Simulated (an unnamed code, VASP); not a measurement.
# HgTe in VASP and in the unnamed code

```
Hg Te
1.0
     0.00000    3.18000    3.18000
     3.18000    0.00000    3.18000
     3.18000    3.18000    0.00000
Hg Te
1 1
Direct
  0.00000 0.00000 0.00000
  0.50000 0.50000 0.50000
```

Alike in both runs: task relaxation of cell and atoms; functional revPBE; dispersion D4; k mesh 7 × 7 × 7; occupations fermi-dirac, width 0.05 eV; no spin polarisation.

```csv
,VASP,unnamed code
version,VASP 6.6.1,unnamed code
potentials or method,"VASP PAW PBE potentials, release 64 (Hg, Te)",unnamed-code PAW
plane-wave cutoff (eV),600,420
valence electrons in the cell,18,36
```

```csv
,VASP,unnamed code,unnamed code less VASP
"gap on the k mesh at the Fermi level, each at its own relaxed structure (eV)",none,none,-
relaxed volume (Å³/atom),27.36,27.28,-0.076
relaxed cell length with the largest relative difference (Å),4.261,4.257,-0.0039
```

VASP's potentials were made for PBE, not for revPBE. A gap of «none» marks a metal or a gap that the smearing closes. VASP's potentials hold 18 valence electrons a cell and the unnamed code's 36, so a difference there can come from the potentials and not from the codes.

Neither program's run includes spin-orbit coupling. Noted on the unnamed code's run: the volume moved by over 15 %; the plane-wave basis is chosen anew once the cell has moved, so the energies of steps on either side of that aren't comparable.

Cost of the runs:

- unnamed code: 4.3 s of wall time on 2 threads of an Arm Neoverse V2, started by `dft run input.yaml --threads 2 --pin off --max-ram 5632MiB --backend cpu --events-out ev --progress --plain --runs-dir out`.

Each run was timed once on a shared host, so it is rough. The unnamed code's time covers its whole relaxation, of 5 steps. The unnamed code was a development build.
